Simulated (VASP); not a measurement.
# Li2O (I4/mmm) in VASP: further runs, part 2 of 2

VASP 6.6.1.

**3. Single point, PBE (strain -0.030 along x and y, +0.015 along z)**

Contents of INCAR:

```
PREC = Accurate
ENCUT = 750
EDIFF = 1E-6
ISMEAR = 0
SIGMA = 0.05
LREAL = F
LASPH = T
NELM = 120
ALGO = Normal
ISIF = 2
LWAVE = F
LCHARG = F
GGA = PE
NBANDS = 13
GGA_COMPAT = F
```

Contents of KPOINTS:

```
regular mesh
0
Gamma
  8 8 8
```

Contents of POSCAR:

```
Li2O
1.0
    0.0000000000      2.2402150000      2.3441425000
    2.2402150000      0.0000000000      2.3441425000
    2.2402150000      2.2402150000      0.0000000000
Li O
2 1
Direct
    0.2500000000      0.2500000000      0.2500000000
    0.7500000000      0.7500000000      0.7500000000
    0.0000000000      0.0000000000      0.0000000000
```

Potentials or basis: VASP PAW PBE potentials, release 64 (Li_sv, O).

Started as:

```sh
> cat potpaw_PBE.64/Li_sv/POTCAR potpaw_PBE.64/O/POTCAR > POTCAR
> mpirun -np 1 vasp_std > vasp.out
```

OUTCAR:

```text
PREC = Accurate
   ENCUT = 750
   EDIFF = 1E-6
   ISMEAR = 0
   LREAL = F
   LASPH = T
   NELM = 120
   ISIF = 2
   GGA = PE

 ion  position               nearest neighbor table
   1  0.250  0.250  0.250-   3 1.97   3 1.97   3 1.97   3 1.97   2 2.24   2 2.24   2 2.24   2 2.24
                             2 2.34   2 2.34
   2  0.750  0.750  0.750-   3 1.97   3 1.97   3 1.97   3 1.97   1 2.24   1 2.24   1 2.24   1 2.24
                             1 2.34   1 2.34
   3  0.000  0.000  0.000-   2 1.97   2 1.97   2 1.97   1 1.97   2 1.97   1 1.97   1 1.97   1 1.97

[... 576 lines left out ...]
     13      24.3089      0.00000

 [... further k-points ...]
[... 5 lines left out ...]
  --------------------------------------------------------------------------------------
  -------------------------------------------------------------------------------------
  Total        1.0520308      1.0520308     -0.2753130      0.0000000     -0.0000000      0.0000000
  in kB       71.6383561     71.6383561    -18.7475213      0.0000000     -0.0000000      0.0000000
  external PRESSURE =      41.5097303 kB  Pullay stress =       0.0000000 kB

 VOLUME and BASIS-vectors are now :
 -----------------------------------------------------------------------------
  energy-cutoff  :      750.00
  volume of cell :       23.53
      direct lattice vectors                 reciprocal lattice vectors
     0.000000000  2.240215000  2.344142500    -0.223192863  0.223192863  0.213297613
     2.240215000  0.000000000  2.344142500     0.223192863 -0.223192863  0.213297613
     2.240215000  2.240215000  0.000000000     0.223192863  0.223192863 -0.213297613

 POSITION                                       TOTAL-FORCE (eV/Angst)
 -----------------------------------------------------------------------------------
      1.12011      1.12011      1.17207         0.000000      0.000000     -0.000000
      3.36032      3.36032      3.51621         0.000000      0.000000      0.000000
      0.00000      0.00000      0.00000         0.000000      0.000000     -0.000000
 -----------------------------------------------------------------------------------
    total drift:                                0.000000     -0.000000      0.000000

  FREE ENERGIE OF THE ION-ELECTRON SYSTEM (eV)
  ---------------------------------------------------
  free  energy   TOTEN  =       -14.3192043516 eV

  energy  without entropy=      -14.3192043516  energy(sigma->0) =      -14.31920435
```

OSZICAR:

```text
N       E                     dE             d eps       ncg     rms          rms(c)
DAV:   1     0.533493559406E+02    0.53349E+02   -0.70814E+03  1534   0.128E+03
DAV:   2    -0.102916336580E+02   -0.63641E+02   -0.60789E+02  1837   0.260E+02
DAV:   3    -0.160334882537E+02   -0.57419E+01   -0.56862E+01  2833   0.556E+01
DAV:   4    -0.160998345068E+02   -0.66346E-01   -0.66340E-01  1773   0.773E+00
DAV:   5    -0.161003207338E+02   -0.48623E-03   -0.48622E-03  2126   0.526E-01    0.750E+00
DAV:   6    -0.143460767832E+02    0.17542E+01   -0.81333E+00  1644   0.153E+01    0.275E+00
DAV:   7    -0.143203905105E+02    0.25686E-01   -0.16796E-01  1910   0.296E+00    0.151E+00
DAV:   8    -0.143208213732E+02   -0.43086E-03   -0.65894E-02  1853   0.253E+00    0.433E-01
DAV:   9    -0.143188489386E+02    0.19724E-02   -0.60395E-03  1892   0.647E-01    0.129E-01
DAV:  10    -0.143192244942E+02   -0.37556E-03   -0.83608E-04  1769   0.224E-01    0.517E-02
DAV:  11    -0.143192028912E+02    0.21603E-04   -0.41854E-05  2059   0.698E-02    0.130E-02
DAV:  12    -0.143192046851E+02   -0.17939E-05   -0.54312E-06  1837   0.236E-02    0.623E-03
DAV:  13    -0.143192043516E+02    0.33355E-06   -0.22940E-06  1899   0.133E-02
   1 F= -.14319204E+02 E0= -.14319204E+02  d E =-.177384E-18
```

It took 22 s on 1 thread of Intel Xeon Platinum 8375C at 2.90GHz (Ice Lake), shared host; peak memory 0.17 GiB.

Results:

```yaml
Free_energy: -14.3192 eV
Pressure: 4.2 GPa
Band_gap_on_the_k_mesh: 4.96 eV, indirect (least direct gap 5.56 eV)
```

Stress tensor (GPa, compression positive):
```
 7.16  0.00  0.00
 0.00  7.16  0.00
 0.00  0.00 -1.87
```

Levels at points of the mesh, in eV from the valence-band top:
| k point | band 4 | band 5 | band 6 | band 7 | band 8 | band 9 |
| --- | --- | --- | --- | --- | --- | --- |
| (0.00, 0.00, 0.00) | -0.16 | 0.00 | 0.00 | 5.56 | 12.02 | 12.02 |
| (0.50, 0.00, 0.00) | -2.94 | -0.65 | -0.40 | 9.47 | 10.15 | 12.03 |
| (0.50, 0.50, 0.00) | -1.78 | -1.34 | -1.34 | 5.13 | 14.04 | 14.04 |
| (0.50, 0.00, 0.50) | -1.65 | -1.60 | -1.58 | 4.96 | 13.35 | 14.37 |

Caveat: the cell differs from its parent crystal (strain -0.030 along x and y, +0.015 along z). A k mesh can miss the band edges.
